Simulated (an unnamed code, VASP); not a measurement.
Sr3Zn: VASP beside the unnamed code

```xyz
4
Lattice="5.4799 0.0000 0.0000 0.0000 5.4799 0.0000 0.0000 0.0000 5.4799" Properties=species:S:1:pos:R:3 pbc="T T T"
Sr    2.7400    0.0000    2.7400
Sr    2.7400    2.7400    0.0000
Sr    0.0000    2.7400    2.7400
Zn    0.0000    0.0000    0.0000
```

Alike in both runs: task relaxation of cell and atoms; functional PBE; k mesh 8 × 8 × 8; occupations gaussian, width 0.1 eV; no spin polarisation.

```csv
,VASP,unnamed code
version,VASP 6.6.1,unnamed code
potentials or method,"VASP PAW PBE potentials, release 64 (Sr_sv, Zn)","scalar-relativistic, plane waves, PAW"
plane-wave cutoff (eV),600,420
valence electrons in the cell,42,42
```

VASP gave:

```
gap on the k mesh at the Fermi level, each at its own relaxed structure (eV)  : none
relaxed volume (Å³/atom)                                                      : 41.45
relaxed length of the cell vector where the two differ most in proportion (Å) : 5.494
```

What did the unnamed code give for the same quantities?

gap on the k mesh at the Fermi level, each at its own relaxed structure (eV): none; relaxed volume (Å³/atom): 41.46; relaxed length of the cell vector where the two differ most in proportion (Å): 5.494.

A gap of «none» marks a metal or a gap that the smearing closes.

Time and hardware:

|  | VASP | unnamed code |
| --- | --- | --- |
| wall time | not given | 11 s |
| run on | 1 core | 1 thread |
| processor | AMD EPYC 9R45 (Zen 5) | AMD EPYC 9B45 (Zen 5) |
| launch command | `mpirun -np 1 vasp_std > vasp.out` | `dft run input.yaml --threads 1 --pin off --max-ram 2560MiB --backend cpu --events-out ev --progress --plain --runs-dir out` |

Each run was timed once on a shared host, so it is rough. The unnamed code's time covers its whole relaxation, of 4 steps. The unnamed code was a development build. These times show the scale of the cost.
